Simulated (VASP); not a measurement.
Here is a VASP 6.6.1 calculation.

INCAR

```
SYSTEM = Si21H10F2
ALGO = Normal
EDIFF = 1E-6
ENCUT = 520
GGA = PE
GGA_COMPAT = .FALSE.
ISIF = 2
ISMEAR = -1
IVDW = 12
LASPH = .TRUE.
LCHARG = .FALSE.
LREAL = Auto
LWAVE = .FALSE.
NBANDS = 76
NELM = 120
NELMDL = -8
PREC = Accurate
SIGMA = 0.02
```

The input KPOINTS:

```
k-points
0
G
  1 1 1
  0 0 0
```

File POSCAR:

```
Si21H10F2
1.0
    7.6791800000      0.0000000000      0.0000000000
    0.0000000000      7.6791800000      0.0000000000
    0.0000000000      0.0000000000     22.2543620000
H Si F
10 21 2
Direct
    0.4093926695      0.0000000000      0.0449350109
    0.0906086327      0.0000000000      0.0449350109
    0.9093939718      0.0000000000      0.0449350109
    0.5906099349      0.0000000000      0.0449350109
    0.4093926695      0.5000013022      0.0449350109
    0.0906086327      0.5000013022      0.0449350109
    0.9093939718      0.5000013022      0.0449350109
    0.5906099349      0.5000013022      0.0449350109
    0.2607179412      0.4999231689      0.3672178964
    0.7373052852      0.5150029040      0.3650789899
    0.2500006511      0.0000000000      0.0838262629
    0.7500019533      0.0000000000      0.0838262629
    0.2500006511      0.5000013022      0.0838262629
    0.7500019533      0.5000013022      0.0838262629
    0.2558085629      0.2523316292      0.1385031842
    0.7440898638      0.2523967403      0.1391727159
    0.2530999404      0.7503795978      0.1477238485
    0.7472282197      0.7504056423      0.1477822640
    0.0012892001      0.2633614527      0.1898639017
    0.4989074354      0.2478519842      0.1981589048
    0.0005208889      0.7353910183      0.2049575719
    0.5003398800      0.7453660417      0.2098330206
   -0.0008855112      0.0167726242      0.2465673920
    0.4973838353      0.0166163575      0.2672824321
    0.0002474223      0.4913545457      0.2600434018
    0.5000143244      0.4942324571      0.2561026014
    0.2326420269      0.1244924588      0.3004085222
    0.7626335103      0.1145174355      0.3057602820
    0.2556913629      0.4346688058      0.3064343071
    0.7451316417      0.4363096060      0.3061602036
   -0.0058860451      0.1421636164      0.3729246428
    0.1539877956      0.2341265604      0.4097803388
   -0.1518781953      0.2643381194      0.4079964189
```

Potentials or basis: VASP PAW PBE potentials, release 64 (H, Si, F).

Launch:

```console
$ cat potpaw_PBE.64/H/POTCAR potpaw_PBE.64/Si/POTCAR potpaw_PBE.64/F/POTCAR > POTCAR
$ mpirun -np 1 vasp_gam > vasp.out
```

(1) Predict the largest force.

(2) Predict the dispersion energy per atom.

(3) Estimate the band gap on the k mesh.

## Answers

(1) 2.078 eV/Å.

(2) -0.166 eV.

(3) 0.65 eV.

Caveat: the k points lie up to 0.82 Å⁻¹ apart, too coarse for converged energies, forces and pressures; there is no dipole correction, which matters where the two faces differ.

Cost: the PBE+D3(BJ) single point behind this (33 atoms in its input) took 3.8 min of wall time on one MPI rank of Intel Xeon 8481C. The host was shared with other jobs.
